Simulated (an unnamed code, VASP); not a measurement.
# Sb: VASP beside the unnamed code

INCAR

```
PREC = Accurate
ENCUT = 600
EDIFF = 1E-6
ISMEAR = 0
SIGMA = 0.1
LREAL = False
LASPH = True
NELM = 80
ALGO = Normal
ISIF = 3
LWAVE = False
LCHARG = False
GGA = PE
IBRION = 2
NSW = 90
EDIFFG = -0.04
```

File KPOINTS:

```
Automatic mesh
0
Gamma
  6 6 4
```

The input POSCAR:

```
Sb
1.0
    3.5998460100     -2.0284036100      0.0000000000
    3.5998460100      2.0284036100      0.0000000000
   -0.1492202000      0.0000000000      5.0190816200
Sb
3
Direct
    0.3176870000      0.3176870000      0.6840320200
    0.6823130000      0.6823130000      0.3159679800
    0.0000000000      0.0000000000      0.0000000000
```

Input for the unnamed code:

```yaml
crystal:
  lattice:
    - [3.59984601, -2.02840361, 0.0]
    - [3.59984601, 2.02840361, 0.0]
    - [-0.1492202, 0.0, 5.01908162]
  atoms:
    - { symbol: Sb, position: [0.317687, 0.317687, 0.68403202] }
    - { symbol: Sb, position: [0.682313, 0.682313, 0.31596798] }
    - { symbol: Sb, position: [0.0, 0.0, 0.0] }
basis:
  ecutwfc: 420
kpoints:
  mp_grid: { grid: [6, 6, 4] }
hamiltonian:
  xc: pbe
scf:
  occupations: { method: gaussian, width: 0.1 }
  lower_state_search: "off"
output:
  forces: true
  stress: true
  eigenvalues: true
relax:
  adjacent_minimum: "off"
  f_tol: 0.04
  max_steps: 70
  cell: { stress_tol: 0.4 }
```

Alike in both runs: task relaxation of cell and atoms; functional PBE; k mesh 6 × 6 × 4; occupations gaussian, width 0.1 eV; no spin polarisation.

```csv
,VASP,unnamed code
version,VASP 6.6.1,unnamed code
potentials or method,"VASP PAW PBE potentials, release 64 (Sb), cutoff 600 eV","scalar-relativistic, plane waves, PAW"
valence electrons in the cell,15,45
```

The unnamed code gave:

| Quantity | Value |
| --- | --- |
| gap on the k mesh at the Fermi level, each at its own relaxed structure (eV) | none |
| relaxed volume (Å³/atom) | 30.03 |
| relaxed length of the cell vector where the two differ most in proportion (Å) | 5.452 |

Question: Which values does VASP return?

Answer: gap on the k mesh at the Fermi level, each at its own relaxed structure (eV): none; relaxed volume (Å³/atom): 30.02; relaxed length of the cell vector where the two differ most in proportion (Å): 5.441.

A gap of «none» marks a metal or a gap that the smearing closes. VASP's potentials hold 15 valence electrons a cell and the unnamed code's 45, so a difference there can come from the potentials and not from the codes.

Spin-orbit coupling is off throughout. Noted on VASP's run: the volume moved by over 15 %.

Time and hardware:

|  | VASP | unnamed code |
| --- | --- | --- |
| wall time | not given | 40 s |
| run on | 1 core | 1 thread |
| processor | AMD EPYC 9R45 (Zen 5) | Arm Neoverse V1 |
| launch command | `mpirun -np 1 vasp_std > vasp.out` | `dft run input.yaml --threads 1 --pin off --max-ram 2560MiB --backend cpu --events-out ev --progress --plain --runs-dir out` |

Each time is that of a single run on a shared host, so it is rough. The unnamed code's time covers its whole relaxation, of 7 steps. The unnamed code was a development build.
